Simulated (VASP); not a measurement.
# CmSb (R-3m) in VASP: single point with PBEsol

Aim: the single point of CmSb with PBEsol.

Everything below comes from runs of VASP 6.6.1. Logs are shortened: lines on timing, memory, paths and dates and some standing lists are left out, and cuts for length are marked.

### Step 1. The cell of the first run

The structure is trigonal, space group R-3m (No. 166). Conventional cell: a = 4.349 Å, b = 4.349 Å, c = 10.692 Å, α = 90.00°, β = 90.00°, γ = 120.00°. Within 4.1 Å of Cm (site symmetry -3m) lie 6 Sb at 3.08 Å. Within 4.1 Å of Sb (site symmetry -3m) lie 6 Cm at 3.08 Å.

### Step 2. Single point, PBEsol, collinear spin (29.19 Å³/atom)

Input file INCAR:

```
SYSTEM = CmSb
PREC = Accurate
ENCUT = 520
EDIFF = 1E-6
ISMEAR = 0
SIGMA = 0.05
LREAL = .FALSE.
LASPH = .TRUE.
NELM = 150
ALGO = Fast
ISIF = 2
LWAVE = .FALSE.
LCHARG = .TRUE.
ISPIN = 2
MAGMOM = 7.42 0
LORBIT = 11
LMAXMIX = 6
GGA = PS
LELF = .TRUE.
LVHAR = .TRUE.
NBANDS = 22
```

Input file KPOINTS:

```
Automatic mesh
0
G
  8 8 8
  0 0 0
```

Input file POSCAR:

```
CmSb
1.0
    2.1744344160      1.2554102954      3.5638585263
   -2.1744344160      1.2554102954      3.5638585263
    0.0000000000     -2.5108205908      3.5638585263
Cm Sb
1 1
Direct
    0.5000000000      0.5000000000      0.5000000000
    0.0000000000      0.0000000000      0.0000000000
```

Potentials or basis: VASP PAW PBE potentials, release 64 (Cm, Sb).

Run with:

```console
> cat potpaw_PBE.64/Cm/POTCAR potpaw_PBE.64/Sb/POTCAR > POTCAR
> mpirun -np 1 vasp_std > vasp.out
```

OUTCAR:

```text
SYSTEM = CmSb
   PREC = Accurate
   ENCUT = 520
   EDIFF = 1E-6
   ISMEAR = 0
   LREAL = .FALSE.
   LASPH = .TRUE.
   NELM = 150
   ISIF = 2
   ISPIN = 2
   LORBIT = 11
   GGA = PS

 ion  position               nearest neighbor table
   1  0.500  0.500  0.500-   2 3.08   2 3.08   2 3.08   2 3.08   2 3.08   2 3.08
   2  0.000  0.000  0.000-   1 3.08   1 3.08   1 3.08   1 3.08   1 3.08   1 3.08

  LATTYP: Found a trigonal (rhomboedric) cell.
 ALAT       =     4.3595077285
 COS(alpha) =     0.5024374117

  Lattice vectors:

 A1 = (   2.1744344160,   1.2554102954,   3.5638585263)
 A2 = (  -2.1744344160,   1.2554102954,   3.5638585263)
 A3 = (   0.0000000000,  -2.5108205908,   3.5638585263)

Analysis of symmetry for initial positions (statically):
=====================================================================
 Subroutine PRICEL returns:
 Original cell was already a primitive cell.

 Routine SETGRP: Setting up the symmetry group for a
 trigonal (rhombohedral) supercell.

 Subroutine GETGRP returns: Found 12 space group operations
 (whereof 12 operations were pure point group operations)
 out of a pool of 12 trial point group operations.

The static configuration has the point symmetry D_3d.

Analysis of symmetry for dynamics (positions and initial velocities):
=====================================================================
 Subroutine PRICEL returns:
 Original cell was already a primitive cell.

 Routine SETGRP: Setting up the symmetry group for a
 trigonal (rhombohedral) supercell.

 Subroutine GETGRP returns: Found 12 space group operations
 (whereof 12 operations were pure point group operations)
 out of a pool of 12 trial point group operations.

The dynamic configuration has the point symmetry D_3d.

Analysis of structural, dynamic, and magnetic symmetry:
=====================================================================
 Subroutine PRICEL returns:
 Original cell was already a primitive cell.

 Routine SETGRP: Setting up the symmetry group for a
 trigonal (rhombohedral) supercell.

 Subroutine GETGRP returns: Found 12 space group operations
 (whereof 12 operations were pure point group operations)
 out of a pool of 12 trial point group operations.

[... 113 lines left out ...]
   EMIN   =  10.00;   EMAX   =-10.00  energy-range for DOS
   EFERMI =   0.00;   METHOD = LEGACY
   ISMEAR =     0;   SIGMA  =   0.05  broadening in eV -4-tet -1-fermi 0-gaus
   EFERMI_NEDOS =   21; number of points for ismear=-14 and -15
   IALGO  =     68    algorithm
   IMIX   =      4    mixing-type and parameters
     AMIX     =   0.40;   BMIX     =  1.00
     AMIX_MAG =   1.60;   BMIX_MAG =  1.00
  volume/ion in A,a.u.               =      29.19       196.96
  Fermi-wavevector in a.u.,A,eV,Ry     =   1.200189  2.268028 19.598552  1.440453
  Thomas-Fermi vector in A             =   2.336031
   LORBIT       =     11    0 simple, 1 ext, 2 COOP (PROOUT), +10 PAW based schemes
   GGA     = PS    functional components
   LHFCALC =     F    Hartree Fock is set to
   AEXX    =    0.0000 exact exchange contribution
   IVDW    =     0    specifies the selected vdW correction
   LEPSILON=     F    determine dielectric tensor
   LRPA    =     F    only Hartree local field effects (RPA)
 spin polarized calculation
 RMM-DIIS sequential band-by-band and
 Gauss-broadening in eV      SIGMA  =   0.05
  energy-cutoff  :      520.00
  volume of cell :       58.37
 maximum number of plane-waves:      1588
   NGX = 17   NGY = 17   NGZ = 17

 number of electron      22.9999999 magnetization       6.9627882

 Free energy of the ion-electron system (eV)
  ---------------------------------------------------
  ext. energy  EPLUGINS =         0.00000000
  ---------------------------------------------------
  free energy    TOTEN  =       -24.55750713 eV

  energy without entropy =      -24.55685590  energy(sigma->0) =      -24.55718151

 E-fermi :   8.3571     XC(G=0): -10.5313

 val. band max:        8.3553923714   @ k =   0.1250  -0.0000   0.0000
 cond. band min:       8.3686803754   @ k =   0.5000   0.5000   0.0000
 fundamental gap:      0.0132880040
 Fermi energy:         8.3571054368

 spin component 1

 k-point     1 :       0.0000    0.0000    0.0000
  band No.  band energies     occupation
      1     -43.6849      1.00000
      2     -13.4603      1.00000
      3     -13.4581      1.00000
      4     -13.4581      1.00000
      5      -1.9158      1.00000
      6       5.2894      1.00000
[... 589 lines left out ...]
     21      15.3391      0.00000
     22      17.0108      0.00000

 [... further k-points ...]

 spin component 2

 k-point     1 :       0.0000    0.0000    0.0000
  band No.  band energies     occupation
      1     -40.0496      1.00000
      2     -10.8071      1.00000
      3     -10.8042      1.00000
      4     -10.8042      1.00000
      5      -1.8045      1.00000
      6       7.8620      1.00000
[... 589 lines left out ...]
     21      16.1289      0.00000
     22      17.8151      0.00000

 [... further k-points ...]
[... 5 lines left out ...]
  --------------------------------------------------------------------------------------
  -------------------------------------------------------------------------------------
  Total        0.3424790      0.3424790      0.3044014      0.0000000     -0.0000000      0.0000000
  in kB        9.4002797      9.4002797      8.3551365      0.0000000     -0.0000000      0.0000000
  external PRESSURE =       9.0518986 kB  Pullay stress =       0.0000000 kB

 VOLUME and BASIS-vectors are now :
 -----------------------------------------------------------------------------
  energy-cutoff  :      520.00
  volume of cell :       58.37
      direct lattice vectors                 reciprocal lattice vectors
     2.174434416  1.255410295  3.563858526     0.229944852  0.132758722  0.093531584
    -2.174434416  1.255410295  3.563858526    -0.229944852  0.132758722  0.093531584
     0.000000000 -2.510820591  3.563858526     0.000000000 -0.265517444  0.093531584

 POSITION                                       TOTAL-FORCE (eV/Angst)
 -----------------------------------------------------------------------------------
      0.00000      0.00000      5.34579         0.000000      0.000000     -0.000000
      0.00000      0.00000      0.00000        -0.000000     -0.000000      0.000000
 -----------------------------------------------------------------------------------
    total drift:                               -0.000000      0.000000     -0.000000

  FREE ENERGIE OF THE ION-ELECTRON SYSTEM (eV)
  ---------------------------------------------------
  free  energy   TOTEN  =       -24.5575071277 eV

  energy  without entropy=      -24.5568559006  energy(sigma->0) =      -24.55718151

 total charge

# of ion       s       p       d       f       tot
--------------------------------------------------
    1        2.159   6.225   0.771   6.990  16.144
    2        1.123   1.448   0.020   0.000   2.591
--------------------------------------------------
tot          3.282   7.673   0.791   6.990  18.735

 magnetization (x)

# of ion       s       p       d       f       tot
--------------------------------------------------
    1        0.019  -0.104   0.163   6.650   6.728
    2       -0.012  -0.074   0.008   0.000  -0.079
--------------------------------------------------
tot          0.006  -0.178   0.171   6.650   6.649
```

stdout:

```text
POSCAR found type information on POSCAR CmSb
 POSCAR found :  2 types and       2 ions
 scaLAPACK will be used
 -----------------------------------------------------------------------------
|                                                                             |
|                                                                             |
|     You enforced a specific xc type in the INCAR file but a different       |
|     I HOPE YOU KNOW WHAT YOU ARE DOING!                                     |
|                                                                             |
 -----------------------------------------------------------------------------

 LDA part: xc-table for (Slater+PW92), standard interpolation
 POSCAR, INCAR and KPOINTS ok, starting setup
 FFT: planning ... GRIDC
 FFT: planning ... GRID_SOFT
 FFT: planning ... GRID
 WAVECAR not read
 entering main loop
```

It took 7 min on 1 thread of Intel Xeon Platinum 8259CL at 2.50GHz (Skylake/Cascade Lake), shared host; peak memory 0.33 GiB.

Results:

| Quantity | Value |
| --- | --- |
| Free energy | -24.5575 eV |
| Pressure | 0.9 GPa |
| Band gap on the k mesh | zero (filled and empty bands overlap) |
| Net moment | 6.96 μB per cell |
| Site moments | Cm +6.73; Sb -0.08 μB |
| Valence electrons inside the program's atomic spheres | Cm 16.14; Sb 2.59 |

Levels at points of the mesh, in eV from the Fermi level:
Spin up:
| k point | band 13 | band 14 | band 15 | band 16 | band 17 | band 18 |
| --- | --- | --- | --- | --- | --- | --- |
| (0.00, 0.00, 0.00) | 0.72 | 0.75 | 0.75 | 1.42 | 1.44 | 1.44 |
| (0.50, 0.00, 0.00) | -2.61 | -2.24 | -2.22 | 3.08 | 3.13 | 3.13 |
| (0.50, 0.50, 0.00) | -2.48 | -1.03 | -0.01 | 0.01 | 2.02 | 2.79 |
| (0.50, 0.50, 0.50) | -2.62 | -2.21 | -2.21 | 3.10 | 3.10 | 3.10 |
Spin down:
| k point | band 4 | band 5 | band 6 | band 7 | band 8 | band 9 | band 10 | band 11 | band 12 | band 13 |
| --- | --- | --- | --- | --- | --- | --- | --- | --- | --- | --- |
| (0.00, 0.00, 0.00) | -19.16 | -10.16 | -0.50 | -0.48 | -0.48 | 0.76 | 1.18 | 1.18 | 1.18 | 1.59 |
| (0.50, 0.00, 0.00) | -19.17 | -8.14 | -4.50 | -1.89 | -1.87 | 0.69 | 0.87 | 0.87 | 1.06 | 1.06 |
| (0.50, 0.50, 0.00) | -19.26 | -8.99 | -2.14 | -0.85 | -0.83 | -0.35 | 0.95 | 1.00 | 1.01 | 1.14 |
| (0.50, 0.50, 0.50) | -19.17 | -8.14 | -4.50 | -1.85 | -1.85 | 0.69 | 0.87 | 0.87 | 1.06 | 1.06 |

Caveat: the magnetic or orbital state may not be the lowest; the PAW data sets were made with another functional, which shifts forces and pressure a little; spin-orbit coupling is left out, which moves the levels of the heavy elements.
